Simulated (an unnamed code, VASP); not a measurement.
# AlNi: VASP beside the unnamed code

INCAR

```
ALGO = Normal
EDIFF = 1E-6
ENCUT = 520
GGA = PS
ISIF = 2
ISMEAR = 0
LASPH = True
LCHARG = True
LELF = True
LREAL = False
LVHAR = True
LWAVE = False
NBANDS = 14
NELM = 80
PREC = Accurate
SIGMA = 0.15
```

Contents of KPOINTS:

```
k-points
0
Gamma
  16 16 16
```

Contents of POSCAR:

```
AlNi
1.0
    2.8618233745      0.0000000000      0.0000000000
    0.0000000000      2.8618233745      0.0000000000
    0.0000000000      0.0000000000      2.8618233745
Al Ni
1 1
Direct
   -0.0066391239      0.0000000000      0.0000000000
    0.5030520259      0.5000000000      0.5000000000
```

Input for the unnamed code:

```yaml
crystal:
  lattice:
    - [2.8618233745, 0.0, 0.0]
    - [0.0, 2.8618233745, 0.0]
    - [0.0, 0.0, 2.8618233745]
  atoms:
    - { symbol: Al, position: [-0.0066391239, 0.0, 0.0] }
    - { symbol: Ni, position: [0.5030520259, 0.5, 0.5] }
basis:
  ecutwfc: 520.0
kpoints:
  mp_grid: { grid: [16, 16, 16] }
hamiltonian:
  xc: pbesol
  pseudopotentials: { kind: paw, paw: { folder: soft_1 } }
scf:
  occupations: { method: gaussian, width: 0.15 }
output:
  forces: true
  stress: true
  eigenvalues: true
```

Change from the starting cell: mode 4 frozen in at -0.019 Å and mode 5 at +0.000 Å (largest displacements).

Alike in both runs: task single point; functional PBEsol; k mesh 16 × 16 × 16; occupations gaussian, width 0.15 eV; no spin polarisation.

|  | VASP | unnamed code |
| --- | --- | --- |
| version | VASP 6.6.1 | unnamed code |
| potentials or method | VASP PAW PBE potentials, release 64 (Al, Ni) | scalar-relativistic, plane waves, PAW |
| plane-wave cutoff (eV) | 520 | 520 |
| valence electrons in the cell | 13 | 21 |

```csv
,VASP,unnamed code,unnamed code less VASP
gap on the k mesh at the Fermi level (eV),none,none,-
pressure (GPa),0.3,0.1,-0.25
rms of the force components (eV/Å),0.100,0.099,-0.0009
```

VASP's potentials were made for PBE, not for PBEsol, and the unnamed code warns of the same on its side. Atom by atom the forces differ by 0.001 eV/Å (rms over components). A gap of «none» marks a metal or a gap that the smearing closes. With one functional, cell and mesh, what is left measures potentials, basis and numerics. VASP's potentials hold 13 valence electrons a cell and the unnamed code's 21, so a difference there can come from the potentials and not from the codes.

Time and hardware:

|  | VASP | unnamed code |
| --- | --- | --- |
| wall time | not given | 17 s |
| run on | 1 core | 2 threads |
| processor | Intel Xeon 6975P-C (Granite Rapids) | Arm Neoverse N1 |
| launch command | `mpirun -np 1 vasp_std > vasp.out` | `dft run input.yaml --threads 2 --pin off --max-ram 4096MiB --backend cpu --events-out ev --progress --plain --runs-dir out` |

Each run was timed once on a host shared with other jobs, which can slow it. A run may also have computed things that aren't shown. The unnamed code was a development build. These times show the scale of the cost.
